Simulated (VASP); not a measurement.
# Na (Fm-3m) in VASP: single point with PBE

Aim: the single point of Na with PBE.

Program: VASP 6.6.1. These are calculated values, not measurements. Logs are shortened: lines on timing, memory, paths and dates and some standing lists are left out, and cuts for length are marked.

### 1 The cell of the first run

The structure is cubic, space group Fm-3m (No. 225). The conventional cell has a = 5.288 Å, b = 5.288 Å, c = 5.288 Å, α = 90.00°, β = 90.00°, γ = 90.00°. Na (site symmetry m-3m) has 12 Na at 3.74 Å within 4.9 Å.

### 2 Single point, PBE

INCAR

```
SYSTEM = Na
PREC = Accurate
ENCUT = 520
EDIFF = 1E-7
ISMEAR = 0
SIGMA = 0.1
LREAL = .FALSE.
LASPH = .TRUE.
NELM = 60
ALGO = Fast
ISIF = 2
LWAVE = .FALSE.
LCHARG = .TRUE.
GGA = PE
LELF = .TRUE.
LVHAR = .TRUE.
NBANDS = 10
```

KPOINTS

```
regular mesh
0
G
  14 14 14
  0 0 0
```

POSCAR

```
Na
1.0
    0.0000000000      2.6442356290      2.6442356290
    2.6442356290      0.0000000000      2.6442356290
    2.6442356290      2.6442356290      0.0000000000
Na
1
Direct
    0.0000000000      0.0000000000      0.0000000000
```

Potentials or basis: VASP PAW PBE potentials, release 64 (Na_pv).

Run with:

```bash
> cat potpaw_PBE.64/Na_pv/POTCAR > POTCAR
> mpirun -np 1 vasp_std > vasp.out
```

OUTCAR:

```text
SYSTEM = Na
   PREC = Accurate
   ENCUT = 520
   EDIFF = 1E-7
   ISMEAR = 0
   LREAL = .FALSE.
   LASPH = .TRUE.
   NELM = 60
   ISIF = 2
   GGA = PE

 ion  position               nearest neighbor table
   1  0.000  0.000  0.000-

  LATTYP: Found a face centered cubic cell.
 ALAT       =     5.2884712580

  Lattice vectors:

 A1 = (   0.0000000000,   2.6442356290,   2.6442356290)
 A2 = (   2.6442356290,   0.0000000000,   2.6442356290)
 A3 = (   2.6442356290,   2.6442356290,   0.0000000000)

Analysis of symmetry for initial positions (statically):
=====================================================================
 Subroutine PRICEL returns:
 Original cell was already a primitive cell.

 Routine SETGRP: Setting up the symmetry group for a
 face centered cubic supercell.

 Subroutine GETGRP returns: Found 48 space group operations
 (whereof 48 operations were pure point group operations)
 out of a pool of 48 trial point group operations.

The static configuration has the point symmetry O_h .

Analysis of symmetry for dynamics (positions and initial velocities):
=====================================================================
 Subroutine PRICEL returns:
 Original cell was already a primitive cell.

 Routine SETGRP: Setting up the symmetry group for a
 face centered cubic supercell.

 Subroutine GETGRP returns: Found 48 space group operations
 (whereof 48 operations were pure point group operations)
 out of a pool of 48 trial point group operations.

The dynamic configuration has the point symmetry O_h .

 Subroutine INISYM returns: Found 48 space group operations
 (whereof 48 operations are pure point group operations),
 and found     1 'primitive' translations

----------------------------------------------------------------------------------------

                                     Primitive cell

  volume of cell :      36.9769

  direct lattice vectors                    reciprocal lattice vectors
     0.000000000  2.644235629  2.644235629    -0.189090562  0.189090562  0.189090562
     2.644235629  0.000000000  2.644235629     0.189090562 -0.189090562  0.189090562
     2.644235629  2.644235629  0.000000000     0.189090562  0.189090562 -0.189090562

  length of vectors
     3.739513889  3.739513889  3.739513889     0.327514460  0.327514460  0.327514460

  position of ions in fractional coordinates (direct lattice)
     0.000000000  0.000000000  0.000000000

  ion indices of the primitive-cell ions
   primitive index   ion index
                 1           1

----------------------------------------------------------------------------------------

 KPOINTS: regular mesh

Automatic generation of k-mesh.
 Grid dimensions read from file:
 generate k-points for:   14   14   14

 Generating k-lattice:

  Cartesian coordinates                     Fractional coordinates (reciprocal lattice)
    -0.013506469  0.013506469  0.013506469     0.071428571  0.000000000  0.000000000
     0.013506469 -0.013506469  0.013506469     0.000000000  0.071428571  0.000000000
     0.013506469  0.013506469 -0.013506469     0.000000000  0.000000000  0.071428571

  Length of vectors
     0.023393890  0.023393890  0.023393890

  Shift w.r.t. Gamma in fractional coordinates (k-lattice)
     0.000000000  0.000000000  0.000000000

 Subroutine IBZKPT returns following result:
 ===========================================

 Found    104 irreducible k-points:

 Following reciprocal coordinates:
            Coordinates               Weight
  0.000000  0.000000  0.000000      1.000000
  0.071429  0.000000  0.000000      8.000000
  0.142857  0.000000  0.000000      8.000000
  0.214286  0.000000  0.000000      8.000000
  0.285714  0.000000  0.000000      8.000000
  0.357143  0.000000  0.000000      8.000000
[... 16 lines left out ...]
  0.214286  0.142857  0.000000     24.000000
  0.285714  0.142857  0.000000     24.000000
 [... further k-points ...]
   k-points           NKPTS =    104   k-points in BZ     NKDIM =    104   number of bands    NBANDS=     10
   number of dos      NEDOS =    301   number of ions     NIONS =      1
   total plane-waves  NPLWV =  21952
   dimension x,y,z NGX =    28 NGY =   28 NGZ =   28
   dimension x,y,z NGXF=    56 NGYF=   56 NGZF=   56
   ions per type =               1
   NGX,Y,Z   is equivalent  to a cutoff of  12.45, 12.45, 12.45 a.u.
   NGXF,Y,Z  is equivalent  to a cutoff of  24.90, 24.90, 24.90 a.u.
 SYSTEM =  Na
   PREC   = accura    normal or accurate (medium, high low for compatibility)
   ISTART =      0    job   : 0-new  1-cont  2-samecut
   ICHARG =      2    charge: 1-file 2-atom 10-const
   ISPIN  =      1    spin polarized calculation?
   LNONCOLLINEAR =      F non collinear calculations
   LSORBIT =      F    spin-orbit coupling
   LASPH  =      T    aspherical Exc in radial PAW
   ENCUT  =  520.0 eV  38.22 Ry    6.18 a.u.   6.95  6.95  6.95*2*pi/ulx,y,z
   NELM   =     60;   NELMIN=  2; NELMDL= -5     # of ELM steps
   EDIFF  = 0.1E-06   stopping-criterion for ELM
   LREAL  =      F    real-space projection
   EDIFFG = 0.1E-05   stopping-criterion for IOM
   NSW    =      0    number of steps for IOM
   IBRION =     -1    ionic relax: 0-MD 1-quasi-New 2-CG
   NFREE  =      0    steps in history (QN), initial steepest desc. (CG)
   ISIF   =      2    stress and relaxation
   ISYM   =      2    0-nonsym 1-usesym 2-fastsym
   POTIM  = 0.5000    time-step for ionic-motion
   TEBEG  =    0.0;   TEEND  =   0.0 temperature during run
   PSTRESS=    0.0 pullay stress
   NELECT =       7.0000    total number of electrons
   NUPDOWN=      -1.0000    fix difference up-down
   EMIN   =  10.00;   EMAX   =-10.00  energy-range for DOS
   EFERMI =   0.00;   METHOD = LEGACY
   ISMEAR =     0;   SIGMA  =   0.10  broadening in eV -4-tet -1-fermi 0-gaus
   EFERMI_NEDOS =   21; number of points for ismear=-14 and -15
   IALGO  =     68    algorithm
   IMIX   =      4    mixing-type and parameters
     AMIX     =   0.40;   BMIX     =  1.00
     AMIX_MAG =   1.60;   BMIX_MAG =  1.00
  volume/ion in A,a.u.               =      36.98       249.53
  Fermi-wavevector in a.u.,A,eV,Ry     =   0.940006  1.776354 12.022265  0.883612
  Thomas-Fermi vector in A             =   2.067375
   LORBIT       =      0    0 simple, 1 ext, 2 COOP (PROOUT), +10 PAW based schemes
   GGA     = PE    functional components
   LHFCALC =     F    Hartree Fock is set to
   AEXX    =    0.0000 exact exchange contribution
   IVDW    =     0    specifies the selected vdW correction
   LEPSILON=     F    determine dielectric tensor
   LRPA    =     F    only Hartree local field effects (RPA)
 non-spin polarized calculation
 RMM-DIIS sequential band-by-band and
 Gauss-broadening in eV      SIGMA  =   0.10
  energy-cutoff  :      520.00
  volume of cell :       36.98
 maximum number of plane-waves:      1012
   NGX = 13   NGY = 13   NGZ = 13

 number of electron       6.9999994 magnetization

 Free energy of the ion-electron system (eV)
  ---------------------------------------------------
  ext. energy  EPLUGINS =         0.00000000
  ---------------------------------------------------
  free energy    TOTEN  =        -1.31415057 eV

  energy without entropy =       -1.31182521  energy(sigma->0) =       -1.31298789

 E-fermi :   0.3263     XC(G=0):  -6.5084

 val. band max:        0.2461867844   @ k =   0.5000   0.3571   0.1429
 cond. band min:       0.3521900934   @ k =   0.5000   0.2857   0.0714
 fundamental gap:      0.1060033090
 Fermi energy:         0.3263120779

 k-point     1 :       0.0000    0.0000    0.0000
  band No.  band energies     occupation
      1     -24.5593      2.00000
      2     -24.5593      2.00000
      3     -24.5593      2.00000
      4      -2.9482      2.00000
      5      11.4455      0.00000
      6      11.4455      0.00000
      7      11.4455      0.00000
      8      12.5460      0.00000
      9      13.0265      0.00000
     10      13.0266      0.00000

 k-point     2 :       0.0714    0.0000    0.0000
  band No.  band energies     occupation
      1     -24.5611      2.00000
      2     -24.5596      2.00000
      3     -24.5596      2.00000
      4      -2.8631      2.00000
      5      10.1260      0.00000
      6      11.2677      0.00000
      7      11.2677      0.00000
      8      12.6215      0.00000
      9      13.3377      0.00000
     10      13.3381      0.00000

 k-point     3 :       0.1429    0.0000    0.0000
  band No.  band energies     occupation
      1     -24.5660      2.00000
      2     -24.5603      2.00000
      3     -24.5603      2.00000
      4      -2.6084      2.00000
      5       8.3700      0.00000
      6      10.9519      0.00000
      7      10.9519      0.00000
      8      12.2667      0.00000
      9      13.9804      0.00000
     10      13.9808      0.00000

 k-point     4 :       0.2143    0.0000    0.0000
  band No.  band energies     occupation
      1     -24.5731      2.00000
      2     -24.5612      2.00000
      3     -24.5612      2.00000
      4      -2.1869      2.00000
      5       6.6736      0.00000
      6      10.6848      0.00000
      7      10.6848      0.00000
      8      11.9311      0.00000
      9      13.5119      0.00000
     10      13.5119      0.00000
[... 222 lines left out ...]
 k-point    22 :       0.1429    0.1429    0.0000
  band No.  band energies     occupation
      1     -24.5658      2.00000
      2     -24.5618      2.00000
      3     -24.5618      2.00000
      4      -2.4957      2.00000
      5       9.3192      0.00000
      6       9.7958      0.00000
      7       9.7958      0.00000
      8      11.1463      0.00000
      9      12.8181      0.00000
     10      15.4961      0.00000

 k-point    23 :       0.2143    0.1429    0.0000
  band No.  band energies     occupation
      1     -24.5704      2.00000
      2     -24.5630      2.00000
      3     -24.5627      2.00000
      4      -2.1868      2.00000
      5       7.9563      0.00000
      6       9.4081      0.00000
      7       9.6878      0.00000
      8      10.7582      0.00000
      9      12.3450      0.00000
     10      15.3341      0.00000

 k-point    24 :       0.2857    0.1429    0.0000
  band No.  band energies     occupation
      1     -24.5768      2.00000
      2     -24.5642      2.00000
      3     -24.5638      2.00000
      4      -1.7132      2.00000
      5       6.3599      0.00000
      6       9.1550      0.00000
      7       9.2992      0.00000
      8      10.4468      0.00000
      9      12.8298      0.00000
     10      15.1185      0.00000

 [... further k-points ...]

------------------------ aborting loop because EDIFF is reached ----------------------------------------

  FORCE on cell =-STRESS in cart. coord.  units (eV):
  Direction    XX          YY          ZZ          XY          YZ          ZX
  --------------------------------------------------------------------------------------
  -------------------------------------------------------------------------------------
  Total       -0.0008489     -0.0008489     -0.0008489      0.0000000      0.0000000     -0.0000000
  in kB       -0.0367833     -0.0367833     -0.0367833      0.0000000      0.0000000     -0.0000000
  external PRESSURE =      -0.0367833 kB  Pullay stress =       0.0000000 kB

 VOLUME and BASIS-vectors are now :
 -----------------------------------------------------------------------------
  energy-cutoff  :      520.00
  volume of cell :       36.98
      direct lattice vectors                 reciprocal lattice vectors
     0.000000000  2.644235629  2.644235629    -0.189090562  0.189090562  0.189090562
     2.644235629  0.000000000  2.644235629     0.189090562 -0.189090562  0.189090562
     2.644235629  2.644235629  0.000000000     0.189090562  0.189090562 -0.189090562

 POSITION                                       TOTAL-FORCE (eV/Angst)
 -----------------------------------------------------------------------------------
      0.00000      0.00000      0.00000         0.000000     -0.000000      0.000000
 -----------------------------------------------------------------------------------
    total drift:                               -0.000000     -0.000000     -0.000000

  FREE ENERGIE OF THE ION-ELECTRON SYSTEM (eV)
  ---------------------------------------------------
  free  energy   TOTEN  =        -1.3141505750 eV

  energy  without entropy=       -1.3118252125  energy(sigma->0) =       -1.31298789
```

It took 17 s on 1 thread of Intel Xeon 6975P-C (Granite Rapids), shared host; peak memory 0.15 GiB.

What came out:

```
Free energy : -1.3142 eV
Pressure    : 0.0 GPa
```
